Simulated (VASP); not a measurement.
Crystal: Nb.

```
Nb
1.0
    -1.65035    1.65035    1.65035
     1.65035   -1.65035    1.65035
     1.65035    1.65035   -1.65035
Nb
1
Direct
  0.00000 0.00000 0.00000
```

* Program: VASP 6.6.1
* Task: relaxation of cell and atoms
* Functional: LDA
* Potentials or basis: VASP PAW LDA potentials, release 64 (Nb_sv)
* Cutoff: 500 eV
* k mesh: 16 × 16 × 16
* Occupations: fermi-dirac, width 0.1 eV
* Spin: no spin polarisation

At the start: pressure -8.6 GPa; volume 17.98 Å³/atom.

Task: How do energy, volume and symmetry change on relaxing?

Result: Over 4 steps the energy falls by 24.0 meV/atom and the volume is 17.12 Å³/atom (-4.8 %); space group Im-3m (No. 229, to 0.1 Å) before and after.

The path:
| step | energy change (eV) | largest force (eV/Å) | pressure (GPa) | volume (Å³) |
| --- | --- | --- | --- | --- |
| 1 | 0.0000 | 0.0000 | -8.65 | 17.98 |
| 2 | 0.0743 | 0.0000 | 21.88 | 15.57 |
| 3 | -0.0240 | 0.0000 | -0.32 | 17.15 |
| 4 | -0.0240 | 0.0000 | -0.03 | 17.12 |

Final structure:
```yaml
crystal:
  lattice:
    - [-1.62371, 1.62371, 1.62371]
    - [1.62371, -1.62371, 1.62371]
    - [1.62371, 1.62371, -1.62371]
  atoms:
    - { symbol: Nb, position: [0.00000, 0.00000, 0.00000] }
```

Timing: the LDA cell relaxation behind this took 58 s of wall time on one MPI rank of Intel Xeon (Emerald Rapids). Launch command: `mpirun -np 1 vasp_std > vasp.out`. The host was shared, so the time is rough.
